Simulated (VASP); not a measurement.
A run of VASP 6.6.1 is set up as follows.

File INCAR:

```
SYSTEM = CdSe
PREC = Accurate
ENCUT = 500
EDIFF = 1E-6
ISMEAR = 0
SIGMA = 0.01
LREAL = .False.
LASPH = .True.
NELM = 120
ALGO = Normal
ISIF = 2
LWAVE = .False.
LCHARG = .False.
GGA = PE
NBANDS = 16
ISYM = 0
GGA_COMPAT = .False.
```

The input KPOINTS:

```
Automatic mesh
0
Gamma
  3 3 3
  0.5 0.5 0.5
```

Contents of POSCAR:

```
CdSe
1.0
    0.0000000000      3.0702700000      3.0702700000
    3.0702700000      0.0000000000      3.0702700000
    3.0702700000      3.0702700000      0.0000000000
Cd Se
1 1
Direct
    0.0000000000      0.0000000000      0.0000000000
    0.7500000000      0.7500000000      0.7500000000
```

Potentials or basis: VASP PAW PBE potentials, release 64 (Cd, Se).

Launch:

```bash
$ cat potpaw_PBE.64/Cd/POTCAR potpaw_PBE.64/Se/POTCAR > POTCAR
$ mpirun -np 1 vasp_std > vasp.out
```

Question: Predict the pressure.

Answer: 1.6 GPa.

Question: What does it give for the band gap on the k mesh?

Answer: 2.05 eV.

Caveat: the k points lie up to 0.59 Å⁻¹ apart; a shifted mesh leaves out Γ, where band edges can lie. A k mesh can miss the band edges.

Run time: the PBE single point behind this (2 atoms in its input) needed 44 s on one MPI rank of Intel Xeon (Emerald Rapids). The host was shared, so the time is rough.
